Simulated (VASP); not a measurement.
InAs (rocksalt type): single point with LDA

The system is InAs (rocksalt type).

```
In As
1.0
     0.00000    2.80121    2.80121
     2.80121    0.00000    2.80121
     2.80121    2.80121    0.00000
In As
1 1
Direct
  0.00000 0.00000 0.00000
  0.50000 0.50000 0.50000
```

```json
{
 "Program": "VASP 6.6.1",
 "Task": "single point",
 "Functional": "LDA",
 "Potentials or basis": "VASP PAW LDA potentials, release 64 (In_d, As)",
 "Cutoff": "400 eV",
 "k mesh": "13 × 13 × 13",
 "Occupations": "fermi-dirac, width 0.1 eV",
 "Spin": "no spin polarisation",
 "Dipole correction": "no",
 "k mesh for the DOS": "20 × 20 × 20",
 "Occupations for the DOS": "tetrahedron",
 "Further INCAR settings": "ALGO = Normal; EDIFF = 1e-06"
}
```

```json
{"Valence electrons inside the program's atomic spheres": "In 11.41; As 2.78"}
```

Levels at points of the mesh, in eV from the Fermi level:
| k point | band 5 | band 6 | band 7 | band 8 | band 9 | band 10 | band 11 | band 12 | band 13 |
| --- | --- | --- | --- | --- | --- | --- | --- | --- | --- |
| (0.00, 0.00, 0.00) | -14.31 | -12.66 | -0.23 | -0.23 | -0.23 | -0.22 | 7.33 | 7.33 | 7.33 |
| (0.50, 0.00, 0.00) | -14.24 | -10.74 | -6.96 | 0.26 | 0.26 | 2.15 | 3.26 | 3.26 | 4.86 |
| (0.50, 0.50, 0.00) | -14.21 | -9.62 | -5.17 | -2.97 | -2.47 | -2.47 | 3.80 | 9.74 | 9.74 |

Wall time 2.8 min on 1 thread of Intel Xeon 8259CL, with other jobs on the host, peak memory 0.23 GiB.

Caveat: spin-orbit coupling is left out, which moves the levels of the heavy elements.
